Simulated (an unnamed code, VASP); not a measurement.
**KSiH: VASP beside the unnamed code**

File INCAR:

```
SYSTEM = KSiH
ALGO     = Normal         ! electronic algorithm
EDIFF    = 1E-6           ! SCF threshold, eV
ENCUT    = 500            ! plane-wave cutoff, eV
GGA      = PE             ! functional
GGA_COMPAT= .FALSE.      
ISIF     = 2              ! what is computed and relaxed
ISMEAR   = 0              ! smearing method
LASPH    = .TRUE.         ! aspherical terms in the spheres
LCHARG   = .FALSE.        ! write CHGCAR
LREAL    = .FALSE.        ! projectors in reciprocal space
LWAVE    = .FALSE.        ! write WAVECAR
NBANDS   = 14             ! bands
NELM     = 120            ! most SCF steps
PREC     = Accurate       ! precision mode
SIGMA    = 0.1            ! smearing width, eV
```

The input KPOINTS:

```
k-points
0
G
  6 6 4
  0 0 0
```

The input POSCAR:

```
KSiH
1.0
    4.1655266100      0.0000000000      0.0000000000
   -2.0827633100      3.6074518700      0.0000000000
    0.0000000000      0.0000000000      4.4337036000
K Si H
1 1 1
Direct
    0.0000000000      0.0000000000      0.0000000000
    0.3333333300      0.6666666700      0.5000000000
    0.6666666700      0.3333333300      0.5000000000
```

Input for the unnamed code:

```yaml
crystal:
  lattice:
    - [4.16552661, 0.0, 0.0]
    - [-2.08276331, 3.60745187, 0.0]
    - [0.0, 0.0, 4.4337036]
  atoms:
    - { symbol: K, position: [0.0, 0.0, 0.0] }
    - { symbol: Si, position: [0.33333333, 0.66666667, 0.5] }
    - { symbol: H, position: [0.66666667, 0.33333333, 0.5] }
basis:
  ecutwfc: 420
kpoints:
  mp_grid: { grid: [6, 6, 4] }
hamiltonian:
  xc: pbe
scf:
  occupations: { method: gaussian, width: 0.1 }
  lower_state_search: "off"
output:
  forces: true
  stress: true
  eigenvalues: true
```

Change from the starting cell: species swapped into the EuAlSi type (P-6m2, No. 187).

Alike in both runs: task single point; functional PBE; k mesh 6 × 6 × 4; occupations gaussian, width 0.1 eV; no spin polarisation.

|  | VASP | unnamed code |
| --- | --- | --- |
| version | VASP 6.6.1 | unnamed code |
| potentials or method | VASP PAW PBE potentials, release 64 (K_sv, Si, H) | scalar-relativistic, plane waves, PAW |
| plane-wave cutoff (eV) | 500 | 420 |
| valence electrons in the cell | 14 | 14 |

|  | VASP | unnamed code | unnamed code less VASP |
| --- | --- | --- | --- |
| gap on the k mesh at the Fermi level (eV) | none | none | - |
| pressure (GPa) | -0.8 | -0.8 | -0.01 |
| traceless stress, the component that is largest in VASP (GPa) | 4.13 | 4.11 | -0.018 |

A gap of «none» marks a metal or a gap that the smearing closes.

Time and hardware:

- unnamed code: 1.5 s of wall time on 1 thread of an Intel Xeon at 2.7 GHz, started by `dft run input.yaml --threads 1 --pin off --max-ram 2560MiB --backend cpu --events-out ev --progress --plain --runs-dir out`.

Each run was timed once on a shared host, so it is rough. A run may also have computed things that aren't shown. The unnamed code was a development build. These times show the scale of the cost.
